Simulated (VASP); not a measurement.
Write the native input for VASP 6.6.1 that does the following.

| Property | Result |
| --- | --- |
| Task | electric field gradients |
| Functional | PBE |
| Potentials or basis | VASP PAW PBE potentials, release 64 (Al, O, N) |
| Cutoff | 520 eV |
| k mesh | 1 × 1 × 1, shifted |
| Occupations | gaussian, width 0.01 eV |
| Spin | collinear spin |
| Fixed moment | 2 μB |
| Dipole correction | no |
| Further INCAR settings | LREAL = Auto; ALGO = Normal; EDIFF = 1e-08; NBANDS = 88 |

The structure of Al15N15O (a cell with a defect) lies in POSCAR:

```
Al15N15O
1.0
    6.2595139128      0.0000000578      0.0000000000
   -3.1297570064      5.4208980350      0.0000000000
    0.0000000000      0.0000000000     10.0348065929
Al O N
15 1 15
Direct
    0.3321900361      0.1676036081      0.2517127589
    0.3355422894      0.1652948751      0.7511553590
    0.1656126190      0.3348501687      1.0004954068
    0.3381092108      0.6690970013      0.2518381306
    0.1699268912      0.8347017383      0.4979557574
    0.3370921341      0.6751192547      0.7477706396
    0.1658155931      0.8337853878      1.0012759789
    0.8302596066      0.1616311758      0.2509834903
    0.6649853940      0.3301993064      0.4979686013
    0.8260659671      0.1638934995      0.7479220281
    0.6661152212      0.3346918148      1.0011961106
    0.8340431951      0.6659917720      0.2486948313
    0.6708187250      0.8269579699      0.5024529637
    0.8346518587      0.6663503689      0.7498182298
    0.6675990030      0.8327488685      0.9983688463
    0.3403107079      0.1600537471      0.4354201638
    0.1670637176      0.3324295005      0.1918833795
    0.3315898964      0.1681732895      0.9409565523
    0.1675010296      0.3344157740      0.7134431755
    0.3587474814      0.7064955013      0.4355196493
    0.1689983626      0.8338741086      0.1901869722
    0.3320607027      0.6698335739      0.9392909408
    0.1685840724      0.8363703183      0.6874621370
    0.7898243547      0.1380728647      0.4345430203
    0.6658327988      0.3312403375      0.1899274038
    0.8304223318      0.1686350166      0.9392290485
    0.6647380810      0.3322277639      0.6873863220
    0.8359087601      0.6638883659      0.4389438496
    0.6697491806      0.8295306342      0.1856382663
    0.8333195830      0.6671193155      0.9387358935
    0.6698545250      0.8313897486      0.6922064032
```

One way to write it, as run:

INCAR

```
SYSTEM = Al15N15O
ALGO = Normal
EDIFF = 1E-8
ENCUT = 520
GGA = PE
ISIF = 2
ISMEAR = 0
ISPIN = 2
LASPH = .True.
LCHARG = .False.
LEFG = .True.
LORBIT = 11
LREAL = Auto
LWAVE = .False.
MAGMOM = 0 0 0 0 0 0 0 0 0 0 0 0 0 0 0 0.03 0.03 0.05 0.56 0.33 0.01 0.06 0 0.35 0.01 0.06 0 0.01 0 0 0.01
NBANDS = 88
NELM = 150
NUPDOWN = 2.0
PREC = Accurate
SIGMA = 0.01
```

KPOINTS

```
Automatic mesh
0
Gamma
  1 1 1
  0.25 0.25 0.25
```

Potentials or basis: VASP PAW PBE potentials, release 64 (Al, O, N).

The run is started by

```bash
$ cat potpaw_PBE.64/Al/POTCAR potpaw_PBE.64/O/POTCAR potpaw_PBE.64/N/POTCAR > POTCAR
$ mpirun -np 1 vasp_std > vasp.out
```

It gave:

* Pressure: 0.4 GPa
* Largest force: 0.363 eV/Å
* Net moment: 2.00 μB per cell
* Site moments: Al +0.00, -0.01, -0.00 (each value once); O +0.02; N +0.01, +0.04, +0.47, +0.34, +0.00 (each value once) μB
* Largest electric field gradient by atom: Al +12.7, -8.2, -2.3, -13.2, +21.3, +11.7, -3.3, -12.8, +21.1, +11.3, -3.5, -4.0, -12.3, +4.2, +5.5; O -51.7; N -5.3, -4.8, +85.1, +54.3, -7.9, +3.6, -7.3, +56.8, -8.2, -3.7, -7.2, +10.0, -10.9, -8.0, -10.6 V/Å²
* Valence electrons inside the program's atomic spheres: Al 0.79, 0.82, 0.81, 0.84, 0.80 (each value once); O 5.11; N 3.83, 3.73, 3.78, 3.84, 3.85, 3.77, 3.86 (each value once)

Caveat: the k points lie up to 0.58 Å⁻¹ apart; without QUAD_EFG the Cq values of the log hold for a quadrupole moment of 1 mb, not for the nuclei; the total moment is fixed, so each spin has its own Fermi level and the state may be an excited one.

Run time: 7.9 min on 1 thread of Intel(R) Xeon(R) 6975P-C (Granite Rapids), on a shared host, peak memory 0.7 GiB.
